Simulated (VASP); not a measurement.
# P (I4_1/amd) in VASP: single point with r2SCAN

Aim: the single point of P with r2SCAN.

All numbers are computed with VASP 6.6.1; they aren't measurements. Logs are shortened: lines on timing, memory, paths and dates and some standing lists are left out, and cuts for length are marked.

## 1. The cell of the first run

Symmetry: I4_1/amd, No. 141, tetragonal system. Conventional cell: a = 4.895 Å, b = 4.895 Å, c = 2.500 Å, α = 90.00°, β = 90.00°, γ = 90.00°. Within 3.3 Å of P (site symmetry -4m2) lie 10 P at 2.50 to 3.08 Å.

## 2. Single point, r2SCAN

The input, POSCAR:

```
P
1.0
   -2.4476378998      2.4476378998      1.2499947010
    2.4476378998     -2.4476378998      1.2499947010
    2.4476378998      2.4476378998     -1.2499947010
P
2
Direct
    0.0000000000      0.0000000000      0.0000000000
    0.7500000000      0.2500000000      0.5000000000
```

The input, INCAR.step1:

```
SYSTEM = P
  PREC = Accurate
  ENCUT = 520
  ISMEAR = 0
  SIGMA = 0.1
  LREAL = .FALSE.
  LASPH = .TRUE.
  NELM = 80
  NBANDS = 12
  GGA = PE
  ALGO = Normal
  EDIFF = 1E-4
  LWAVE = .TRUE.
  LCHARG = .FALSE.
```

The input, INCAR.step2:

```
SYSTEM = P
  PREC = Accurate
  ENCUT = 520
  EDIFF = 1E-6
  ISMEAR = 0
  SIGMA = 0.1
  LREAL = .FALSE.
  LASPH = .TRUE.
  NELM = 80
  ALGO = Normal
  ISIF = 2
  LWAVE = .FALSE.
  LCHARG = .FALSE.
  METAGGA = R2SCAN
  LMIXTAU = .TRUE.
  NBANDS = 12
  ISTART = 1
```

The input, KPOINTS:

```
Automatic mesh
0
G
  24 24 24
  0 0 0
```

Potentials or basis: VASP PAW PBE potentials, release 64 (P).

Command:

```
> cat potpaw_PBE.64/P/POTCAR > POTCAR
> cp INCAR.step1 INCAR
> mpirun -np 1 vasp_std > vasp.out
> cp INCAR.step2 INCAR
> mpirun -np 1 vasp_std > vasp.out
```

OUTCAR:

```text
SYSTEM = P
   PREC = Accurate
   ENCUT = 520
   EDIFF = 1E-6
   ISMEAR = 0
   LREAL = .FALSE.
   LASPH = .TRUE.
   NELM = 80
   ISIF = 2
   METAGGA = R2SCAN
   ISTART = 1

 ion  position               nearest neighbor table
   1  0.000  0.000  0.000-   2 2.53   2 2.53   2 2.53   2 2.53
   2  0.750  0.250  0.500-   1 2.53   1 2.53   1 2.53   1 2.53

  LATTYP: Found a body centered tetragonal cell.
 ALAT       =     4.8952757996
 C/A-ratio  =     0.5106942906

  Lattice vectors:

 A1 = (  -2.4476378998,   2.4476378998,   1.2499947010)
 A2 = (   2.4476378998,  -2.4476378998,   1.2499947010)
 A3 = (   2.4476378998,   2.4476378998,  -1.2499947010)

Analysis of symmetry for initial positions (statically):
=====================================================================
 Subroutine PRICEL returns:
 Original cell was already a primitive cell.

 Routine SETGRP: Setting up the symmetry group for a
 body centered tetragonal supercell.

 Subroutine GETGRP returns: Found 16 space group operations
 (whereof  8 operations were pure point group operations)
 out of a pool of 16 trial point group operations.

The static configuration has the point symmetry D_2d.
 The point group associated with its full space group is D_4h.

Analysis of symmetry for dynamics (positions and initial velocities):
=====================================================================
 Subroutine PRICEL returns:
 Original cell was already a primitive cell.

 Routine SETGRP: Setting up the symmetry group for a
 body centered tetragonal supercell.

 Subroutine GETGRP returns: Found 16 space group operations
 (whereof  8 operations were pure point group operations)
 out of a pool of 16 trial point group operations.

The dynamic configuration has the point symmetry D_2d.
 The point group associated with its full space group is D_4h.

 Subroutine INISYM returns: Found 16 space group operations
 (whereof  8 operations are pure point group operations),
 and found     1 'primitive' translations

----------------------------------------------------------------------------------------

                                     Primitive cell

  volume of cell :      29.9545

  direct lattice vectors                    reciprocal lattice vectors
    -2.447637900  2.447637900  1.249994701     0.000000000  0.204278582  0.400001696
     2.447637900 -2.447637900  1.249994701     0.204278582  0.000000000  0.400001696
     2.447637900  2.447637900 -1.249994701     0.204278582  0.204278582  0.000000000

  length of vectors
[... 86 lines left out ...]
   IBRION =     -1    ionic relax: 0-MD 1-quasi-New 2-CG
   NFREE  =      0    steps in history (QN), initial steepest desc. (CG)
   ISIF   =      2    stress and relaxation
   ISYM   =      2    0-nonsym 1-usesym 2-fastsym
   POTIM  = 0.5000    time-step for ionic-motion
   TEBEG  =    0.0;   TEEND  =   0.0 temperature during run
   PSTRESS=    0.0 pullay stress
   NELECT =      10.0000    total number of electrons
   NUPDOWN=      -1.0000    fix difference up-down
   EMIN   =  10.00;   EMAX   =-10.00  energy-range for DOS
   EFERMI =   0.00;   METHOD = LEGACY
   ISMEAR =     0;   SIGMA  =   0.10  broadening in eV -4-tet -1-fermi 0-gaus
   EFERMI_NEDOS =   21; number of points for ismear=-14 and -15
   IALGO  =     38    algorithm
   IMIX   =      4    mixing-type and parameters
     AMIX     =   0.40;   BMIX     =  1.00
     AMIX_MAG =   1.60;   BMIX_MAG =  1.00
  volume/ion in A,a.u.               =      14.98       101.07
  Fermi-wavevector in a.u.,A,eV,Ry     =   1.135675  2.146114 17.548213  1.289757
  Thomas-Fermi vector in A             =   2.272380
   LORBIT       =      0    0 simple, 1 ext, 2 COOP (PROOUT), +10 PAW based schemes
   METAGGA = R2SCAN    functional components
   LHFCALC =     F    Hartree Fock is set to
   AEXX    =    0.0000 exact exchange contribution
   IVDW    =     0    specifies the selected vdW correction
   LEPSILON=     F    determine dielectric tensor
   LRPA    =     F    only Hartree local field effects (RPA)
 non-spin polarized calculation
 Gauss-broadening in eV      SIGMA  =   0.10
  energy-cutoff  :      520.00
  volume of cell :       29.95
 maximum number of plane-waves:       819
   NGX = 13   NGY = 13   NGZ = 13

 number of electron      10.0000000 magnetization

 Free energy of the ion-electron system (eV)
  ---------------------------------------------------
  ext. energy  EPLUGINS =         0.00000000
  ---------------------------------------------------
  free energy    TOTEN  =       -16.89781005 eV

  energy without entropy =      -16.89392415  energy(sigma->0) =      -16.89586710

 E-fermi :   9.4978     XC(G=0): -11.8099

 val. band max:        9.4958585661   @ k =  -0.3750   0.2083   0.0417
 cond. band min:       9.4980088173   @ k =  -0.2083   0.3750   0.1250
 fundamental gap:      0.0021502512
 Fermi energy:         9.4977808962

 k-point     1 :       0.0000    0.0000    0.0000
  band No.  band energies     occupation
      1      -7.7065      2.00000
      2       1.6187      2.00000
      3       4.0420      2.00000
      4       4.0420      2.00000
      5      10.9745      0.00000
      6      14.2794      0.00000
      7      14.2794      0.00000
      8      15.7268      0.00000
      9      16.7023      0.00000
     10      18.2395      0.00000
     11      18.8742      0.00000
     12      22.0424      0.00000
[... 331 lines left out ...]
 k-point    24 :       0.4583    0.0417    0.0000
  band No.  band energies     occupation
      1      -1.3649      2.00000
      2       0.3859      2.00000
      3       3.8685      2.00000
      4       4.4090      2.00000
      5       5.8462      2.00000
      6      10.1858      0.00000
      7      10.5772      0.00000
      8      12.4947      0.00000
      9      16.2486      0.00000
     10      18.8670      0.00000
     11      19.8273      0.00000
     12      20.9841      0.00000

 [... further k-points ...]
[... 5 lines left out ...]
  --------------------------------------------------------------------------------------
  -------------------------------------------------------------------------------------
  Total       -0.0640109     -0.0640109     -0.0476802      0.0000000      0.0000000      0.0000000
  in kB       -3.4237493     -3.4237493     -2.5502710      0.0000000      0.0000000      0.0000000
  external PRESSURE =      -3.1325899 kB  Pullay stress =       0.0000000 kB

 VOLUME and BASIS-vectors are now :
 -----------------------------------------------------------------------------
  energy-cutoff  :      520.00
  volume of cell :       29.95
      direct lattice vectors                 reciprocal lattice vectors
    -2.447637900  2.447637900  1.249994701     0.000000000  0.204278582  0.400001696
     2.447637900 -2.447637900  1.249994701     0.204278582  0.000000000  0.400001696
     2.447637900  2.447637900 -1.249994701     0.204278582  0.204278582  0.000000000

 POSITION                                       TOTAL-FORCE (eV/Angst)
 -----------------------------------------------------------------------------------
      0.00000      0.00000      0.00000         0.000000     -0.000000      0.000000
      0.00000      2.44764      0.62500        -0.000000      0.000000     -0.000000
 -----------------------------------------------------------------------------------
    total drift:                               -0.000000      0.000000     -0.000000

  FREE ENERGIE OF THE ION-ELECTRON SYSTEM (eV)
  ---------------------------------------------------
  free  energy   TOTEN  =       -16.8978100470 eV

  energy  without entropy=      -16.8939241492  energy(sigma->0) =      -16.89586710
```

Run time: 37 min. Hardware: 1 thread of Intel Xeon 8259CL, shared host; peak memory 0.39 GiB.

What came out:

- Free energy: -16.8978 eV
- Pressure: -0.3 GPa
- Band gap on the k mesh: zero (bands 5 and 6 overlap by 8.68 eV)

Caveat: the PAW data sets were made with another functional, which shifts forces and pressure a little.
